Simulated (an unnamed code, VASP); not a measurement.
**SiC in VASP and in the unnamed code**

```
C Si
1.0
     3.12300    0.00000    0.00000
    -1.56150    2.70460    0.00000
     0.00000    0.00000   28.00000
C Si
1 1
Direct
  0.33333 0.66667 0.51530
  0.66667 0.33333 0.48470
```

Alike in both runs: task single point; functional r2SCAN; k mesh 9 × 9 × 1; occupations gaussian, width 0.02 eV; no spin polarisation.

|  | VASP | unnamed code |
| --- | --- | --- |
| version | VASP 6.6.1 | unnamed code |
| potentials or method | VASP PAW PBE potentials, release 64 (C, Si), cutoff 580 eV | scalar-relativistic, plane waves, PAW |
| valence electrons in the cell | 8 | 8 |

```csv
,VASP,unnamed code,unnamed code less VASP
gap on the k mesh at the Fermi level (eV),0.05,0.07,+0.012
least direct gap on the mesh (eV),0.46,0.45,-0.006
rms of the force components (eV/Å),3.555,3.559,+0.0040
```

VASP's potentials were made for PBE, not for r2SCAN. Atom by atom the forces differ by 0.004 eV/Å (rms over components).

Cost of the runs:

- unnamed code: 12 s of wall time on 1 thread of an Arm Neoverse V1, started by `dft run input.yaml --threads 1 --pin off --max-ram 3072MiB --backend cpu --events-out ev --progress --plain --runs-dir out`.

Each run was timed once on a host shared with other jobs, which can slow it. A run may also have computed things that aren't shown. The unnamed code was a development build.
